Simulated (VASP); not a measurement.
# Si2Ni (Fm-3m) in VASP: single point with PBE

Aim: the single point of Si2Ni with PBE.

Everything below comes from runs of VASP 6.6.1. Logs are shortened: lines on timing, memory, paths and dates and some standing lists are left out, and cuts for length are marked.

## 1. The cell of the first run

The structure is cubic, space group Fm-3m (No. 225). The conventional cell has a = 5.446 Å, b = 5.446 Å, c = 5.446 Å, α = 90.00°, β = 90.00°, γ = 90.00°. Within 3.1 Å of Ni (site symmetry m-3m) lie 8 Si at 2.36 Å. Within 3.1 Å of Si (site symmetry -43m) lie 4 Ni at 2.36 Å and 6 Si at 2.72 Å.

## 2. Single point, PBE

INCAR reads:

```
PREC = Accurate ; ENCUT = 600
EDIFF = 1E-6 ; ISMEAR = 0
SIGMA = 0.1 ; LREAL = False
LASPH = True ; NELM = 120
ALGO = Normal ; ISIF = 2
LWAVE = False ; LCHARG = False
GGA = PE ; NBANDS = 16
GGA_COMPAT = False
```

KPOINTS reads:

```
Automatic mesh
0
Gamma
  14 14 14
```

POSCAR reads:

```
Si2Ni
1.0
    0.0000000000      2.7232309343      2.7232309343
    2.7232309343      0.0000000000      2.7232309343
    2.7232309343      2.7232309343      0.0000000000
Ni Si
1 2
Direct
    0.0000000000      0.0000000000      0.0000000000
    0.2500000000      0.2500000000      0.2500000000
    0.7500000000      0.7500000000      0.7500000000
```

Potentials or basis: VASP PAW PBE potentials, release 64 (Ni, Si).

On the command line:

```sh
cat potpaw_PBE.64/Ni/POTCAR potpaw_PBE.64/Si/POTCAR > POTCAR
mpirun -np 1 vasp_std > vasp.out
```

OUTCAR:

```text
PREC = Accurate
   ENCUT = 600
   EDIFF = 1E-6
   ISMEAR = 0
   LREAL = False
   LASPH = True
   NELM = 120
   ISIF = 2
   GGA = PE

 ion  position               nearest neighbor table
   1  0.000  0.000  0.000-   3 2.36   3 2.36   3 2.36   2 2.36   3 2.36   2 2.36   2 2.36   2 2.36

   2  0.250  0.250  0.250-   1 2.36   1 2.36   1 2.36   1 2.36   3 2.72   3 2.72   3 2.72   3 2.72
                             3 2.72   3 2.72
   3  0.750  0.750  0.750-   1 2.36   1 2.36   1 2.36   1 2.36   2 2.72   2 2.72   2 2.72   2 2.72
                             2 2.72   2 2.72

  LATTYP: Found a face centered cubic cell.
 ALAT       =     5.4464618686

  Lattice vectors:

 A1 = (   0.0000000000,   2.7232309343,   2.7232309343)
 A2 = (   2.7232309343,   0.0000000000,   2.7232309343)
 A3 = (   2.7232309343,   2.7232309343,   0.0000000000)

Analysis of symmetry for initial positions (statically):
=====================================================================
 Subroutine PRICEL returns:
 Original cell was already a primitive cell.

 Routine SETGRP: Setting up the symmetry group for a
 face centered cubic supercell.

 Subroutine GETGRP returns: Found 48 space group operations
 (whereof 48 operations were pure point group operations)
 out of a pool of 48 trial point group operations.

The static configuration has the point symmetry O_h .

Analysis of symmetry for dynamics (positions and initial velocities):
=====================================================================
 Subroutine PRICEL returns:
 Original cell was already a primitive cell.

 Routine SETGRP: Setting up the symmetry group for a
 face centered cubic supercell.

 Subroutine GETGRP returns: Found 48 space group operations
 (whereof 48 operations were pure point group operations)
 out of a pool of 48 trial point group operations.

The dynamic configuration has the point symmetry O_h .

 Subroutine INISYM returns: Found 48 space group operations
 (whereof 48 operations are pure point group operations),
 and found     1 'primitive' translations

----------------------------------------------------------------------------------------

                                     Primitive cell

  volume of cell :      40.3909

  direct lattice vectors                    reciprocal lattice vectors
     0.000000000  2.723230934  2.723230934    -0.183605435  0.183605435  0.183605435
[... 82 lines left out ...]
   ISPIN  =      1    spin polarized calculation?
   LNONCOLLINEAR =      F non collinear calculations
   LSORBIT =      F    spin-orbit coupling
   LASPH  =      T    aspherical Exc in radial PAW
   ENCUT  =  600.0 eV  44.10 Ry    6.64 a.u.   7.69  7.69  7.69*2*pi/ulx,y,z
   NELM   =    120;   NELMIN=  2; NELMDL= -5     # of ELM steps
   EDIFF  = 0.1E-05   stopping-criterion for ELM
   LREAL  =      F    real-space projection
   EDIFFG = 0.1E-04   stopping-criterion for IOM
   NSW    =      0    number of steps for IOM
   IBRION =     -1    ionic relax: 0-MD 1-quasi-New 2-CG
   NFREE  =      0    steps in history (QN), initial steepest desc. (CG)
   ISIF   =      2    stress and relaxation
   ISYM   =      2    0-nonsym 1-usesym 2-fastsym
   POTIM  = 0.5000    time-step for ionic-motion
   TEBEG  =    0.0;   TEEND  =   0.0 temperature during run
   PSTRESS=    0.0 pullay stress
   NELECT =      18.0000    total number of electrons
   NUPDOWN=      -1.0000    fix difference up-down
   EMIN   =  10.00;   EMAX   =-10.00  energy-range for DOS
   EFERMI =   0.00;   METHOD = LEGACY
   ISMEAR =     0;   SIGMA  =   0.10  broadening in eV -4-tet -1-fermi 0-gaus
   EFERMI_NEDOS =   21; number of points for ismear=-14 and -15
   IALGO  =     38    algorithm
   IMIX   =      4    mixing-type and parameters
     AMIX     =   0.40;   BMIX     =  1.00
     AMIX_MAG =   1.60;   BMIX_MAG =  1.00
  volume/ion in A,a.u.               =      13.46        90.86
  Fermi-wavevector in a.u.,A,eV,Ry     =   1.250464  2.363034 21.274889  1.563660
  Thomas-Fermi vector in A             =   2.384457
   LORBIT       =      0    0 simple, 1 ext, 2 COOP (PROOUT), +10 PAW based schemes
   GGA     = PE    functional components
   LHFCALC =     F    Hartree Fock is set to
   AEXX    =    0.0000 exact exchange contribution
   IVDW    =     0    specifies the selected vdW correction
   LEPSILON=     F    determine dielectric tensor
   LRPA    =     F    only Hartree local field effects (RPA)
 non-spin polarized calculation
 Gauss-broadening in eV      SIGMA  =   0.10
  energy-cutoff  :      600.00
  volume of cell :       40.39
 maximum number of plane-waves:      1369
   NGX = 15   NGY = 15   NGZ = 15

 number of electron      17.9999998 magnetization

 Free energy of the ion-electron system (eV)
  ---------------------------------------------------
  ext. energy  EPLUGINS =         0.00000000
  ---------------------------------------------------
  free energy    TOTEN  =       -17.37209415 eV

  energy without entropy =      -17.36803538  energy(sigma->0) =      -17.37006477

 E-fermi :  10.1410     XC(G=0): -11.4839

 val. band max:       10.0591777721   @ k =   0.4286   0.2857   0.0000
 cond. band min:      10.1607436641   @ k =  -0.4286   0.4286   0.0714
 fundamental gap:      0.1015658920
 Fermi energy:        10.1409700837

 k-point     1 :       0.0000    0.0000    0.0000
  band No.  band energies     occupation
      1      -3.5154      2.00000
      2       5.0724      2.00000
      3       5.0724      2.00000
      4       5.0724      2.00000
      5       6.7433      2.00000
      6       6.7433      2.00000
[... 433 lines left out ...]
      3       5.2269      2.00000
      4       5.2726      2.00000
      5       6.2210      2.00000
      6       6.8687      2.00000
[... 8 lines left out ...]
     15      17.1655      0.00000
     16      17.3777      0.00000

 [... further k-points ...]
[... 5 lines left out ...]
  --------------------------------------------------------------------------------------
  -------------------------------------------------------------------------------------
  Total       -0.0339221     -0.0339221     -0.0339221      0.0000000     -0.0000000      0.0000000
  in kB       -1.3455793     -1.3455793     -1.3455793      0.0000000     -0.0000000      0.0000000
  external PRESSURE =      -1.3455793 kB  Pullay stress =       0.0000000 kB

 VOLUME and BASIS-vectors are now :
 -----------------------------------------------------------------------------
  energy-cutoff  :      600.00
  volume of cell :       40.39
      direct lattice vectors                 reciprocal lattice vectors
     0.000000000  2.723230934  2.723230934    -0.183605435  0.183605435  0.183605435
     2.723230934  0.000000000  2.723230934     0.183605435 -0.183605435  0.183605435
     2.723230934  2.723230934  0.000000000     0.183605435  0.183605435 -0.183605435

 POSITION                                       TOTAL-FORCE (eV/Angst)
 -----------------------------------------------------------------------------------
      0.00000      0.00000      0.00000        -0.000000     -0.000000     -0.000000
      1.36162      1.36162      1.36162         0.000000      0.000000      0.000000
      4.08485      4.08485      4.08485        -0.000000      0.000000     -0.000000
 -----------------------------------------------------------------------------------
    total drift:                                0.000000     -0.000000      0.000000

  FREE ENERGIE OF THE ION-ELECTRON SYSTEM (eV)
  ---------------------------------------------------
  free  energy   TOTEN  =       -17.3720941498 eV

  energy  without entropy=      -17.3680353849  energy(sigma->0) =      -17.37006477
```

stdout:

```text
POSCAR found type information on POSCAR NiSi
 POSCAR found :  2 types and       3 ions
 scaLAPACK will be used
 LDA part: xc-table for (Slater+PW92), standard interpolation
 POSCAR, INCAR and KPOINTS ok, starting setup
 FFT: planning ... GRIDC
 FFT: planning ... GRID_SOFT
 FFT: planning ... GRID
 WAVECAR not read
 entering main loop
```

It took 70 s on 1 thread of Intel Xeon 8481C, shared host; peak memory 0.23 GiB.

What came out:

| Item | Value |
| --- | --- |
| Free energy | -17.3721 eV |
| Pressure | -0.1 GPa |
| Band gap on the k mesh | zero (bands 9 and 10 overlap by 2.14 eV) |

Levels at points of the mesh, in eV from the Fermi level:
| k point | band 6 | band 7 | band 8 | band 9 | band 10 | band 11 | band 12 | band 13 |
| --- | --- | --- | --- | --- | --- | --- | --- | --- |
| (0.00, 0.00, 0.00) | -3.40 | -0.49 | 1.66 | 1.66 | 1.66 | 2.31 | 2.31 | 2.31 |
| (0.50, 0.00, 0.00) | -3.22 | -3.22 | -1.40 | -1.40 | 1.74 | 1.78 | 1.78 | 2.47 |
| (0.50, 0.50, 0.00) | -3.49 | -3.49 | -3.33 | -3.01 | -0.46 | 1.45 | 7.73 | 8.11 |

Spin polarisation is off, so any magnetic state and its effect on volume and gap are missing.

The gap in the log of VASP goes by the Fermi energy; the results here count the filled bands.